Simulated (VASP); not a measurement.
Crystal: HoTeI.

```
Ho Te I
1.0
     4.77659    0.00000    0.00000
    -2.38829    4.13665    0.00000
     0.00000    0.00000    5.26233
Ho Te I
1 1 1
Direct
  0.66667 0.33333 0.00000
  0.00000 0.00000 0.50000
  0.33333 0.66667 0.50000
```

The cell was generated, and may not be a known phase.

* Program: VASP 6.6.1
* Task: relaxation of cell and atoms
* Functional: PBE
* Potentials or basis: VASP PAW PBE potentials, release 64 (Ho_3, Te, I), 4f in core
* Cutoff: 500 eV
* k mesh: 6 × 6 × 4
* Occupations: gaussian, width 0.1 eV
* Spin: no spin polarisation

At the start: pressure 7.3 GPa; volume 34.66 Å³/atom.

Problem. Where does the relaxation end?

Solution. Over 12 steps the energy falls by 1156.6 meV/atom and the volume is 30.80 Å³/atom (-11.1 %); space group P-6m2 (No. 187, to 0.1 Å) before and after.

Step by step:
```
step  energy change (eV)  largest force (eV/Å)  pressure (GPa)  volume (Å³)
   1              0.0000                0.0000            7.27       103.98
   2             -1.6280                0.0000           -3.88       127.51
   3             -1.6836                0.0000           -4.78       132.15
   4             -2.7480                0.0000           -5.39       116.30
   5             -3.2313                0.0000           -4.45       107.11
   6             -1.7815                0.0000            9.37        87.07
   7             -3.3030                0.0000           -3.69       104.42
   8             -3.3081                0.0000           -3.41       103.67
   9             -3.4654                0.0000            0.69        90.99
  10             -3.4698                0.0000           -0.09        92.59
  11             -3.4698                0.0000            0.01        92.37
  12             -3.4699                0.0000            0.01        92.40
```

Final structure:
```
CELL_PARAMETERS angstrom
5.58526 0.00000 0.00000
-2.79263 4.83698 0.00000
0.00000 0.00000 3.42013
ATOMIC_POSITIONS crystal
Ho 0.66667 0.33333 0.00000
Te 0.00000 0.00000 0.50000
I 0.33333 0.66667 0.50000
```

Caveat: a cell axis changed by over 15 % at a fixed basis, so the end point is rough; the run has no spin polarisation.

Cost: the PBE cell relaxation behind this (3 atoms in its input) took 3.1 min of wall time on one MPI rank of AMD EPYC 9R45 (Zen 5). Command: `mpirun -np 1 vasp_std > vasp.out`. The host was shared, so the time is rough.
